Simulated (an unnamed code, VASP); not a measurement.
**Si: VASP beside the unnamed code**

INCAR

```
  PREC = Accurate
  ENCUT = 520
  EDIFF = 1E-6
  ISMEAR = 0
  SIGMA = 0.03
  LREAL = F
  LASPH = T
  NELM = 60
  ALGO = Normal
  ISIF = 2
  LWAVE = F
  LCHARG = T
  LELF = T
  LVHAR = T
  NBANDS = 16
```

Contents of KPOINTS:

```
regular mesh
0
Gamma
  12 12 6
```

Contents of POSCAR:

```
Si
1.0
    3.7054125847      0.0000000000      0.0000000000
   -1.8527062924      3.2089814298      0.0000000000
    0.0000000000      0.0000000000      6.6197195825
Si
4
Direct
    0.3333333333      0.6666666667      0.0439541821
    0.6666666667      0.3333333333      0.5439541821
    0.3333333333      0.6666666667      0.4560458179
    0.6666666667      0.3333333333      0.9560458179
```

Input for the unnamed code:

```yaml
crystal:
  lattice:
    - [3.7054125847, 0.0, 0.0]
    - [-1.8527062924, 3.2089814298, 0.0]
    - [0.0, 0.0, 6.6197195825]
  atoms:
    - { symbol: Si, position: [0.3333333333, 0.6666666667, 0.0439541821] }
    - { symbol: Si, position: [0.6666666667, 0.3333333333, 0.5439541821] }
    - { symbol: Si, position: [0.3333333333, 0.6666666667, 0.4560458179] }
    - { symbol: Si, position: [0.6666666667, 0.3333333333, 0.9560458179] }
basis:
  ecutwfc: 420
kpoints:
  mp_grid: { grid: [12, 12, 6] }
hamiltonian:
  xc: lda
  pseudopotentials: { kind: paw, paw: { folder: soft_1 } }
scf:
  occupations: { method: gaussian, width: 0.03 }
output:
  forces: true
  stress: true
  eigenvalues: true
```

Alike in both runs: task single point; functional LDA; k mesh 12 × 12 × 6; occupations gaussian, width 0.03 eV; no spin polarisation.

|  | VASP | unnamed code |
| --- | --- | --- |
| version | VASP 6.6.1 | unnamed code |
| potentials or method | VASP PAW LDA potentials, release 64 (Si), cutoff 520 eV | scalar-relativistic, plane waves, PAW |
| valence electrons in the cell | 16 | 16 |

|  | VASP | unnamed code | unnamed code less VASP |
| --- | --- | --- | --- |
| gap on the k mesh at the Fermi level (eV) | none | none | - |
| pressure (GPa) | 5.7 | 5.6 | -0.06 |
| traceless stress, the component that is largest in VASP (GPa) | -16.64 | -16.57 | +0.068 |
| rms of the force components (eV/Å) | 1.298 | 1.295 | -0.0029 |

LDA's correlation is that of Perdew and Zunger in VASP and of Perdew and Wang (1992) in the unnamed code. Atom by atom the forces differ by 0.003 eV/Å (rms over components). A gap of «none» marks a metal or a gap that the smearing closes.

Time and hardware:

|  | VASP | unnamed code |
| --- | --- | --- |
| wall time | not given | 3.9 s |
| run on | 1 core | 2 threads |
| processor | Intel Xeon Platinum 8259CL (Skylake/Cascade Lake) | Arm Neoverse N1 |
| launch command | `mpirun -np 1 vasp_std > vasp.out` | `dft run input.yaml --threads 2 --pin off --max-ram 4096MiB --backend cpu --events-out ev --progress --plain --runs-dir out` |

Each run was timed once on a host shared with other jobs, which can slow it. A time includes anything else that the run computed. The unnamed code was a development build. These times show the scale of the cost.
